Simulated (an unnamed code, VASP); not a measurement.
Two plane-wave programs on BiTe

Contents of POSCAR:

```
BiTe
1.0
    2.3469480198      1.3550110710      3.5349137267
   -2.3469480198      1.3550110710      3.5349137267
    0.0000000000     -2.7100221420      3.5349137267
Bi Te
1 1
Direct
    0.5000000000      0.5000000000      0.5000000000
    0.0000000000      0.0000000000      0.0000000000
```

File INCAR.step1:

```
PREC     = Accurate       # precision mode
ENCUT    = 520            # plane-wave cutoff, eV
ISMEAR   = -1             # smearing method
SIGMA    = 0.1            # smearing width, eV
LREAL    = False          # projectors in reciprocal space
LASPH    = True           # aspherical terms in the spheres
NELM     = 60             # most SCF steps
NBANDS   = 18             # bands
GGA      = PE             # functional
ALGO     = Normal         # electronic algorithm
EDIFF    = 1E-4           # SCF threshold, eV
LWAVE    = True           # write WAVECAR
LCHARG   = False          # write CHGCAR
```

INCAR.step2

```
PREC     = Accurate       # precision mode
ENCUT    = 520            # plane-wave cutoff, eV
EDIFF    = 1E-6           # SCF threshold, eV
ISMEAR   = -1             # smearing method
SIGMA    = 0.1            # smearing width, eV
LREAL    = False          # projectors in reciprocal space
LASPH    = True           # aspherical terms in the spheres
NELM     = 60             # most SCF steps
ALGO     = Normal         # electronic algorithm
ISIF     = 2              # what is computed and relaxed
LWAVE    = False          # write WAVECAR
LCHARG   = False          # write CHGCAR
METAGGA  = R2SCAN         # meta-GGA
LMIXTAU  = True         
NBANDS   = 18             # bands
ISTART   = 1
```

The input KPOINTS:

```
Automatic mesh
0
Gamma
  12 12 12
```

Input for the unnamed code:

```yaml
crystal:
  lattice:
    - [2.3469480198, 1.355011071, 3.5349137267]
    - [-2.3469480198, 1.355011071, 3.5349137267]
    - [0.0, -2.710022142, 3.5349137267]
  atoms:
    - { symbol: Bi, position: [0.5, 0.5, 0.5] }
    - { symbol: Te, position: [0.0, 0.0, 0.0] }
basis:
  ecutwfc: 500
kpoints:
  mp_grid: { grid: [12, 12, 12] }
hamiltonian:
  xc: r2scan
scf:
  occupations: { method: fermi_dirac, width: 0.1 }
output:
  forces: true
  stress: true
  eigenvalues: true
```

Alike in both runs: task single point; functional r2SCAN; k mesh 12 × 12 × 12; occupations fermi-dirac, width 0.1 eV; no spin polarisation.

|  | VASP | unnamed code |
| --- | --- | --- |
| version | VASP 6.6.1 | unnamed code |
| potentials or method | VASP PAW PBE potentials, release 64 (Bi_d, Te) | scalar-relativistic, plane waves, PAW |
| plane-wave cutoff (eV) | 520 | 500 |
| valence electrons in the cell | 21 | 31 |

```csv
,VASP,unnamed code,unnamed code less VASP
gap on the k mesh at the Fermi level (eV),none,none,-
pressure (GPa),0.0,0.0,+0.03
"traceless stress, the component that is largest in VASP (GPa)",-0.12,-0.12,-0.004
```

VASP's potentials were made for PBE, not for r2SCAN. A gap of «none» marks a metal or a gap that the smearing closes. VASP's potentials hold 21 valence electrons a cell and the unnamed code's 31, so a difference there can come from the potentials and not from the codes.

Neither program's run includes spin-orbit coupling.

Run times:

- unnamed code: 31 s of wall time on 1 thread of an AMD EPYC 7R43 (Zen 3), started by `dft run input.yaml --threads 1 --pin off --max-ram 2560MiB --backend cpu --events-out ev --progress --plain --runs-dir out`.

Each time is that of a single run on a host shared with other jobs, which can slow it. A run may also have computed things that aren't shown. The unnamed code was a development build.
